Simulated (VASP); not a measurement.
Input of a VASP 6.6.1 run:

Contents of INCAR:

```
PREC     = Accurate       # precision mode
ENCUT    = 520            # plane-wave cutoff, eV
EDIFF    = 1E-6           # SCF threshold, eV
ISMEAR   = 0              # smearing method
SIGMA    = 0.02           # smearing width, eV
LREAL    = False          # projectors in reciprocal space
LASPH    = True           # aspherical terms in the spheres
NELM     = 120            # most SCF steps
ALGO     = Normal         # electronic algorithm
ISIF     = 2              # what is computed and relaxed
LWAVE    = False          # write WAVECAR
LCHARG   = False          # write CHGCAR
LDIPOL   = True         
IDIPOL   = 3            
DIPOL    = 0.5 0.5 0.500
GGA      = PE             # functional
NBANDS   = 16             # bands
GGA_COMPAT= False        
NELMDL   = -8
```

Contents of KPOINTS:

```
regular mesh
0
Gamma
  12 12 1
```

The input POSCAR:

```
GaN
1.0
    3.3430000000      0.0000000000      0.0000000000
   -1.6715000000      2.8951229249      0.0000000000
    0.0000000000      0.0000000000     28.0000000000
Ga N
1 1
Direct
    0.3333333333      0.6666666667      0.5076607143
    0.6666666667      0.3333333333      0.4923392857
```

Potentials or basis: VASP PAW PBE potentials, release 64 (Ga_d, N).

Launch:

```bash
$ cat potpaw_PBE.64/Ga_d/POTCAR potpaw_PBE.64/N/POTCAR > POTCAR
$ mpirun -np 1 vasp_std > vasp.out
```

(1) Predict the band gap on the k mesh.

(2) Predict the largest force.

## Answers

(1) 1.54 eV (least direct gap 1.72 eV).

(2) 1.806 eV/Å.

Run time: the PBE single point behind this (2 atoms in its input) needed 5.3 min of wall time on one MPI rank of Intel Xeon (Emerald Rapids). The host was shared with other jobs.
